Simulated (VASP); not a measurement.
Input of a VASP 6.6.1 run:

Contents of INCAR:

```
SYSTEM = Zr
PREC = Accurate
ENCUT = 400
EDIFF = 1E-6
ISMEAR = 1
SIGMA = 0.1
LREAL = .False.
LASPH = .True.
NELM = 120
ALGO = Normal
ISIF = 2
LWAVE = .False.
LCHARG = .True.
LDIPOL = .True.
IDIPOL = 3
DIPOL = 0.5 0.5 0.433
GGA = PE
IVDW = 12
LELF = .True.
LVHAR = .True.
LVACPOTAV = .True.
NBANDS = 25
GGA_COMPAT = .False.
NELMDL = -8
```

Contents of KPOINTS:

```
Automatic mesh
0
Gamma
  12 12 1
  0 0 0
```

POSCAR

```
Zr
1.0
    1.5934384567      2.7599163657      0.0000000000
   -3.1868769134      0.0000000000      0.0000000000
    0.0000000000      0.0000000000     22.0049972224
Zr
3
Direct
    0.3333333333      0.6666666667      0.3181095607
    0.6666666667      0.3333333333      0.4284533279
    0.3333333333      0.6666666667      0.5527288262
```

Potentials or basis: VASP PAW PBE potentials, release 64 (Zr_sv).

Run with:

```bash
$ cat potpaw_PBE.64/Zr_sv/POTCAR > POTCAR
$ mpirun -np 1 vasp_std > vasp.out
```

Task: What does it give for the band gap on the k mesh?

Result: Zero (bands 18 and 19 overlap by 0.80 eV).

Task: What does it give for the largest force?

Result: 0.726 eV/Å.

Task: Estimate the dispersion energy per atom.

Result: -0.363 eV.

Forces on the atoms (eV/Å):
```
Zr   0.000  0.000 -0.138
Zr   0.000  0.000  0.726
Zr   0.000  0.000 -0.588
```

Cost: the PBE+D3(BJ) single point behind this (3 atoms in its input) needed 70 s of wall time on one MPI rank of Intel Xeon 8481C. The host was shared with other jobs.
